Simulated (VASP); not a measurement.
Write the native input for VASP 6.6.1 that does the following.

```
Task                   : single point
Functional             : r2SCAN
Potentials or basis    : VASP PAW PBE potentials, release 64 (Pb_d, Se)
Cutoff                 : 520 eV
k mesh                 : 12 × 12 × 4
Occupations            : gaussian, width 0.1 eV
Spin                   : no spin polarisation
Dipole correction      : no
Further INCAR settings : ALGO = Normal; EDIFF = 1e-06; NBANDS = 43
```

Crystal: Pb2Se.

```
Pb Se
1.0
     3.89266    0.00000    0.00000
    -1.94633    3.37114    0.00000
     0.00000    0.00000   13.52199
Pb Se
4 2
Direct
  0.33333 0.66667 0.60013
  0.66667 0.33333 0.10013
  0.33333 0.66667 0.89987
  0.66667 0.33333 0.39987
  0.33333 0.66667 0.25000
  0.66667 0.33333 0.75000
```

These files were run (other wordings do the same):

POSCAR

```
Pb2Se
1.0
    3.8926588110      0.0000000000      0.0000000000
   -1.9463294055      3.3711414186      0.0000000000
    0.0000000000      0.0000000000     13.5219948448
Pb Se
4 2
Direct
    0.3333333333      0.6666666667      0.6001257463
    0.6666666667      0.3333333333      0.1001257463
    0.3333333333      0.6666666667      0.8998742537
    0.6666666667      0.3333333333      0.3998742537
    0.3333333333      0.6666666667      0.2500000000
    0.6666666667      0.3333333333      0.7500000000
```

INCAR.step1

```
SYSTEM = Pb2Se
PREC = Accurate ; ENCUT = 520
ISMEAR = 0 ; SIGMA = 0.1
LREAL = .FALSE. ; LASPH = .TRUE.
NELM = 60 ; NBANDS = 43
GGA = PE ; ALGO = Normal
EDIFF = 1E-4 ; LWAVE = .TRUE.
LCHARG = .FALSE.
```

INCAR.step2

```
SYSTEM = Pb2Se
PREC = Accurate ; ENCUT = 520
EDIFF = 1E-6 ; ISMEAR = 0
SIGMA = 0.1 ; LREAL = .FALSE.
LASPH = .TRUE. ; NELM = 60
ALGO = Normal ; ISIF = 2
LWAVE = .FALSE. ; LCHARG = .TRUE.
METAGGA = R2SCAN ; LMIXTAU = .TRUE.
LELF = .TRUE. ; LVHAR = .TRUE.
NBANDS = 43 ; ISTART = 1
```

KPOINTS

```
Automatic mesh
0
G
  12 12 4
  0 0 0
```

Potentials or basis: VASP PAW PBE potentials, release 64 (Pb_d, Se).

Command:

```console
$ cat potpaw_PBE.64/Pb_d/POTCAR potpaw_PBE.64/Se/POTCAR > POTCAR
$ cp INCAR.step1 INCAR
$ mpirun -np 1 vasp_std > vasp.out
$ cp INCAR.step2 INCAR
$ mpirun -np 1 vasp_std > vasp.out
```

It gave:

```yaml
Pressure: 0.0 GPa
Largest_force: 0.007 eV/Å
Band_gap_on_the_k_mesh: zero (bands 34 and 35 overlap by 3.85 eV)
```

Caveat: the PAW data sets were made with another functional, which shifts forces and pressure a little; spin-orbit coupling is left out, which moves the levels of the heavy elements.

Wall time 18 min on 1 thread of Intel(R) Xeon(R) 6975P-C (Granite Rapids) (shared host), peak memory 0.56 GiB.
